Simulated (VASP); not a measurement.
# WS2 (P6_3/mmc) in VASP: further runs

Runs on WS2. Level: r2SCAN. Tasks: single point.

All numbers are computed with VASP 6.6.1; they aren't measurements. Logs are shortened: lines on timing, memory, paths and dates and some standing lists are left out, and cuts for length are marked.

## (1) The cell of the first run

It takes space group P6_3/mmc (No. 194, hexagonal). The conventional cell has a = 3.118 Å, b = 3.118 Å, c = 13.189 Å, α = 90.00°, β = 90.00°, γ = 120.00°. Within 3.2 Å of W (site symmetry -6m2) lie 6 S at 2.40 Å and 6 W at 3.12 Å. Within 3.2 Å of S (site symmetry 3m) lie 3 W at 2.40 Å and 7 S at 3.12 to 3.16 Å.

## (2) Single point, r2SCAN (biaxial strain in the a-b plane: -2.0 %, then relaxed in part)

POSCAR

```
WS2
1.0
    3.1179865370      0.0000000000      0.0000000000
   -1.5589932685      2.7002555497      0.0000000000
    0.0000000000      0.0000000000     13.1891393693
W S
2 4
Direct
    0.3333333333      0.6666666667      0.2500000000
    0.6666666667      0.3333333333      0.7500000000
    0.3333333333      0.6666666667      0.6300774678
    0.6666666667      0.3333333333      0.1300774678
    0.3333333333      0.6666666667      0.8699225322
    0.6666666667      0.3333333333      0.3699225322
```

INCAR.step1

```
ALGO = Normal
EDIFF = 1E-4
ENCUT = 520
GGA = PE
ISMEAR = 0
LASPH = T
LCHARG = F
LREAL = F
LWAVE = T
NBANDS = 35
NELM = 100
PREC = Accurate
SIGMA = 0.02
```

INCAR.step2

```
ALGO = Normal
EDIFF = 1E-6
ENCUT = 520
ISIF = 2
ISMEAR = 0
ISTART = 1
LASPH = T
LCHARG = F
LMIXTAU = T
LREAL = F
LWAVE = F
METAGGA = R2SCAN
NBANDS = 35
NELM = 100
PREC = Accurate
SIGMA = 0.02
```

KPOINTS

```
k-points
0
Gamma
  12 12 2
```

Potentials or basis: VASP PAW PBE potentials, release 64 (W_sv, S).

Command:

```
cat potpaw_PBE.64/W_sv/POTCAR potpaw_PBE.64/S/POTCAR > POTCAR
cp INCAR.step1 INCAR
mpirun -np 1 vasp_std > vasp.out
cp INCAR.step2 INCAR
mpirun -np 1 vasp_std > vasp.out
```

OUTCAR:

```text
EDIFF = 1E-6
   ENCUT = 520
   ISIF = 2
   ISMEAR = 0
   ISTART = 1
   LASPH = T
   LREAL = F
   METAGGA = R2SCAN
   NELM = 100
   PREC = Accurate

 ion  position               nearest neighbor table
   1  0.333  0.667  0.250-   4 2.40   6 2.40   4 2.40   6 2.40   4 2.40   6 2.40
   2  0.667  0.333  0.750-   3 2.40   5 2.40   3 2.40   5 2.40   3 2.40   5 2.40
   3  0.333  0.667  0.630-   2 2.40   2 2.40   2 2.40
   4  0.667  0.333  0.130-   1 2.40   1 2.40   1 2.40
   5  0.333  0.667  0.870-   2 2.40   2 2.40   2 2.40
   6  0.667  0.333  0.370-   1 2.40   1 2.40   1 2.40

  LATTYP: Found a hexagonal cell.
 ALAT       =     3.1179865370
 C/A-ratio  =     4.2300180622

  Lattice vectors:

 A1 = (   3.1179865370,   0.0000000000,   0.0000000000)
 A2 = (  -1.5589932685,   2.7002555497,   0.0000000000)
 A3 = (   0.0000000000,   0.0000000000,  13.1891393693)

Analysis of symmetry for initial positions (statically):
=====================================================================
 Subroutine PRICEL returns:
 Original cell was already a primitive cell.

 Routine SETGRP: Setting up the symmetry group for a
 hexagonal supercell.

 Subroutine GETGRP returns: Found 24 space group operations
 (whereof 12 operations were pure point group operations)
 out of a pool of 24 trial point group operations.

The static configuration has the point symmetry D_3d.
 The point group associated with its full space group is D_6h.

Analysis of symmetry for dynamics (positions and initial velocities):
=====================================================================
 Subroutine PRICEL returns:
 Original cell was already a primitive cell.

 Routine SETGRP: Setting up the symmetry group for a
 hexagonal supercell.

 Subroutine GETGRP returns: Found 24 space group operations
 (whereof 12 operations were pure point group operations)
 out of a pool of 24 trial point group operations.

The dynamic configuration has the point symmetry D_3d.
 The point group associated with its full space group is D_6h.

 Subroutine INISYM returns: Found 24 space group operations
 (whereof 12 operations are pure point group operations),
 and found     1 'primitive' translations

----------------------------------------------------------------------------------------

                                     Primitive cell

  volume of cell :     111.0441

  direct lattice vectors                    reciprocal lattice vectors
     3.117986537  0.000000000  0.000000000     0.320719794  0.185167659  0.000000000
    -1.558993269  2.700255550  0.000000000     0.000000000  0.370335319  0.000000000
     0.000000000  0.000000000 13.189139369     0.000000000  0.000000000  0.075819959

  length of vectors
     3.117986537  3.117986537 13.189139369     0.370335319  0.370335319  0.075819959

  position of ions in fractional coordinates (direct lattice)
     0.333333333  0.666666667  0.250000000
     0.666666667  0.333333333  0.750000000
     0.333333333  0.666666667  0.630077468
     0.666666667  0.333333333  0.130077468
     0.333333333  0.666666667  0.869922532
     0.666666667  0.333333333  0.369922532

  ion indices of the primitive-cell ions
   primitive index   ion index
                 1           1
                 2           2
                 3           3
                 4           4
                 5           5
                 6           6

----------------------------------------------------------------------------------------

 KPOINTS: k-points

Automatic generation of k-mesh.
 Grid dimensions read from file:
 generate k-points for:   12   12    2

 Generating k-lattice:

  Cartesian coordinates                     Fractional coordinates (reciprocal lattice)
     0.026726650  0.015430638  0.000000000     0.083333333 -0.000000000  0.000000000
     0.000000000  0.030861277  0.000000000     0.000000000  0.083333333  0.000000000
     0.000000000  0.000000000  0.037909979     0.000000000  0.000000000  0.500000000

  Length of vectors
     0.030861277  0.030861277  0.037909979

  Shift w.r.t. Gamma in fractional coordinates (k-lattice)
     0.000000000  0.000000000  0.000000000

 Subroutine IBZKPT returns following result:
 ===========================================

 Found     38 irreducible k-points:

 Following reciprocal coordinates:
            Coordinates               Weight
  0.000000  0.000000  0.000000      1.000000
  0.083333  0.000000  0.000000      6.000000
  0.166667  0.000000  0.000000      6.000000
  0.250000  0.000000  0.000000      6.000000
  0.333333  0.000000  0.000000      6.000000
  0.416667  0.000000  0.000000      6.000000
[... 16 lines left out ...]
  0.250000  0.000000  0.500000      6.000000
  0.333333  0.000000  0.500000      6.000000
 [... further k-points ...]
   k-points           NKPTS =     38   k-points in BZ     NKDIM =     38   number of bands    NBANDS=     35
   number of dos      NEDOS =    301   number of ions     NIONS =      6
   total plane-waves  NPLWV =  56448
   dimension x,y,z NGX =    24 NGY =   24 NGZ =   98
   dimension x,y,z NGXF=    48 NGYF=   48 NGZF=  196
   ions per type =               2   4
   NGX,Y,Z   is equivalent  to a cutoff of  12.80, 12.80, 12.35 a.u.
   NGXF,Y,Z  is equivalent  to a cutoff of  25.59, 25.59, 24.71 a.u.
 SYSTEM =  unknown system
   PREC   = accura    normal or accurate (medium, high low for compatibility)
   ISTART =      1    job   : 0-new  1-cont  2-samecut
   ICHARG =      0    charge: 1-file 2-atom 10-const
   ISPIN  =      1    spin polarized calculation?
   LNONCOLLINEAR =      F non collinear calculations
   LSORBIT =      F    spin-orbit coupling
   LASPH  =      T    aspherical Exc in radial PAW
   ENCUT  =  520.0 eV  38.22 Ry    6.18 a.u.   5.80  5.80 24.52*2*pi/ulx,y,z
   NELM   =    100;   NELMIN=  2; NELMDL=  0     # of ELM steps
   EDIFF  = 0.1E-05   stopping-criterion for ELM
   LREAL  =      F    real-space projection
   EDIFFG = 0.1E-04   stopping-criterion for IOM
   NSW    =      0    number of steps for IOM
   IBRION =     -1    ionic relax: 0-MD 1-quasi-New 2-CG
   NFREE  =      0    steps in history (QN), initial steepest desc. (CG)
   ISIF   =      2    stress and relaxation
   ISYM   =      2    0-nonsym 1-usesym 2-fastsym
   POTIM  = 0.5000    time-step for ionic-motion
   TEBEG  =    0.0;   TEEND  =   0.0 temperature during run
   PSTRESS=    0.0 pullay stress
   NELECT =      52.0000    total number of electrons
   NUPDOWN=      -1.0000    fix difference up-down
   EMIN   =  10.00;   EMAX   =-10.00  energy-range for DOS
   EFERMI =   0.00;   METHOD = LEGACY
   ISMEAR =     0;   SIGMA  =   0.02  broadening in eV -4-tet -1-fermi 0-gaus
   EFERMI_NEDOS =   21; number of points for ismear=-14 and -15
   IALGO  =     38    algorithm
   IMIX   =      4    mixing-type and parameters
     AMIX     =   0.40;   BMIX     =  1.00
     AMIX_MAG =   1.60;   BMIX_MAG =  1.00
  volume/ion in A,a.u.               =      18.51       124.89
  Fermi-wavevector in a.u.,A,eV,Ry     =   1.271288  2.402387 21.989386  1.616174
  Thomas-Fermi vector in A             =   2.404230
   LORBIT       =      0    0 simple, 1 ext, 2 COOP (PROOUT), +10 PAW based schemes
   METAGGA = R2SCAN    functional components
   LHFCALC =     F    Hartree Fock is set to
   AEXX    =    0.0000 exact exchange contribution
   IVDW    =     0    specifies the selected vdW correction
   LEPSILON=     F    determine dielectric tensor
   LRPA    =     F    only Hartree local field effects (RPA)
 non-spin polarized calculation
 Gauss-broadening in eV      SIGMA  =   0.02
  energy-cutoff  :      520.00
  volume of cell :      111.04
 maximum number of plane-waves:      3016
 NGX is ok and might be reduce to    24

 number of electron      51.9999999 magnetization

 Free energy of the ion-electron system (eV)
  ---------------------------------------------------
  ext. energy  EPLUGINS =         0.00000000
  ---------------------------------------------------
  free energy    TOTEN  =      -140.07320856 eV

  energy without entropy =     -140.07320856  energy(sigma->0) =     -140.07320856

 E-fermi :   6.5865     XC(G=0): -11.2973

 val. band max:        6.4320120631   @ k =   0.0000   0.0000   0.0000
 cond. band min:       7.9222860059   @ k =   0.1667   0.1667   0.0000
 fundamental gap:      1.4902739428
 Fermi energy:         6.5865131786

 k-point     1 :       0.0000    0.0000    0.0000
  band No.  band energies     occupation
      1     -69.7413      2.00000
      2     -69.7413      2.00000
      3     -33.3813      2.00000
      4     -33.3813      2.00000
      5     -33.1486      2.00000
      6     -33.1486      2.00000
[... 27 lines left out ...]
     34       9.4999      0.00000
     35      12.2817      0.00000

 k-point     2 :       0.0833    0.0000    0.0000
  band No.  band energies     occupation
      1     -69.7396      2.00000
      2     -69.7396      2.00000
      3     -33.3757      2.00000
      4     -33.3757      2.00000
      5     -33.1789      2.00000
      6     -33.1789      2.00000
[... 27 lines left out ...]
     34       9.6241      0.00000
     35      12.8291      0.00000

 k-point     3 :       0.1667    0.0000    0.0000
  band No.  band energies     occupation
      1     -69.7349      2.00000
      2     -69.7349      2.00000
      3     -33.3604      2.00000
      4     -33.3603      2.00000
      5     -33.2608      2.00000
      6     -33.2608      2.00000
[... 27 lines left out ...]
     34      10.1611      0.00000
     35      13.7894      0.00000

 k-point     4 :       0.2500    0.0000    0.0000
  band No.  band energies     occupation
      1     -69.7285      2.00000
      2     -69.7285      2.00000
      3     -33.3710      2.00000
      4     -33.3710      2.00000
      5     -33.3393      2.00000
      6     -33.3393      2.00000
[... 27 lines left out ...]
     34      10.7065      0.00000
     35      13.9695      0.00000

 k-point     5 :       0.3333    0.0000    0.0000
  band No.  band energies     occupation
      1     -69.7222      2.00000
      2     -69.7221      2.00000
      3     -33.4793      2.00000
      4     -33.4793      2.00000
      5     -33.3182      2.00000
      6     -33.3182      2.00000
[... 638 lines left out ...]
 k-point    22 :       0.1667    0.0000    0.5000
  band No.  band energies     occupation
      1     -69.7349      2.00000
      2     -69.7349      2.00000
      3     -33.3603      2.00000
      4     -33.3603      2.00000
      5     -33.2608      2.00000
      6     -33.2608      2.00000
[... 27 lines left out ...]
     34      10.1298      0.00000
     35      13.9931      0.00000

 k-point    23 :       0.2500    0.0000    0.5000
  band No.  band energies     occupation
      1     -69.7285      2.00000
      2     -69.7285      2.00000
      3     -33.3710      2.00000
      4     -33.3710      2.00000
      5     -33.3393      2.00000
      6     -33.3393      2.00000
[... 27 lines left out ...]
     34      10.6458      0.00000
     35      14.0110      0.00000

 k-point    24 :       0.3333    0.0000    0.5000
  band No.  band energies     occupation
      1     -69.7221      2.00000
      2     -69.7221      2.00000
      3     -33.4793      2.00000
      4     -33.4793      2.00000
      5     -33.3182      2.00000
      6     -33.3182      2.00000
[... 27 lines left out ...]
     34      10.9983      0.00000
     35      13.3492      0.00000

 [... further k-points ...]

------------------------ aborting loop because EDIFF is reached ----------------------------------------

  FORCE on cell =-STRESS in cart. coord.  units (eV):
  Direction    XX          YY          ZZ          XY          YZ          ZX
  --------------------------------------------------------------------------------------
  -------------------------------------------------------------------------------------
  Total        4.5168830      4.5168830      0.1017479      0.0000000      0.0000000      0.0000000
  in kB       65.1709214     65.1709214      1.4680488      0.0000000      0.0000000      0.0000000
  external PRESSURE =      43.9366305 kB  Pullay stress =       0.0000000 kB

 VOLUME and BASIS-vectors are now :
 -----------------------------------------------------------------------------
  energy-cutoff  :      520.00
  volume of cell :      111.04
      direct lattice vectors                 reciprocal lattice vectors
     3.117986537  0.000000000  0.000000000     0.320719794  0.185167659  0.000000000
    -1.558993269  2.700255550  0.000000000     0.000000000  0.370335319  0.000000000
     0.000000000  0.000000000 13.189139369     0.000000000  0.000000000  0.075819959

 POSITION                                       TOTAL-FORCE (eV/Angst)
 -----------------------------------------------------------------------------------
     -0.00000      1.80017      3.29728         0.000000      0.000000      0.000000
      1.55899      0.90009      9.89185        -0.000000     -0.000000      0.000000
     -0.00000      1.80017      8.31018        -0.000000     -0.000000     -0.024663
      1.55899      0.90009      1.71561         0.000000      0.000000     -0.024663
     -0.00000      1.80017     11.47353        -0.000000     -0.000000      0.024663
      1.55899      0.90009      4.87896         0.000000      0.000000      0.024663
 -----------------------------------------------------------------------------------
    total drift:                               -0.000000      0.000000     -0.000000

  FREE ENERGIE OF THE ION-ELECTRON SYSTEM (eV)
  ---------------------------------------------------
  free  energy   TOTEN  =      -140.0732085563 eV

  energy  without entropy=     -140.0732085563  energy(sigma->0) =     -140.07320856
```

It took 3.5 min on 1 thread of Intel Xeon 6975P-C (Granite Rapids), shared host; peak memory 0.31 GiB.

What came out:

```yaml
Free_energy: -140.0732 eV
Pressure: 4.4 GPa
Largest_force: 0.025 eV/Å
Band_gap_on_the_k_mesh: 1.49 eV (least direct gap 2.18 eV)
```

Forces on the atoms (eV/Å):
```
W    0.000  0.000  0.000
W    0.000  0.000  0.000
S    0.000  0.000 -0.025
S    0.000  0.000 -0.025
S    0.000  0.000  0.025
S    0.000  0.000  0.025
```

Caveat: the cell differs from its parent crystal (biaxial strain in the a-b plane: -2.0 %, then relaxed in part); the stress differs along the axes, from 0 to 7 GPa; the PAW data sets were made with another functional, which shifts forces and pressure a little; spin-orbit coupling is left out, which moves the levels of the heavy elements. A k mesh can miss the band edges.

[end of part 1 of 2]
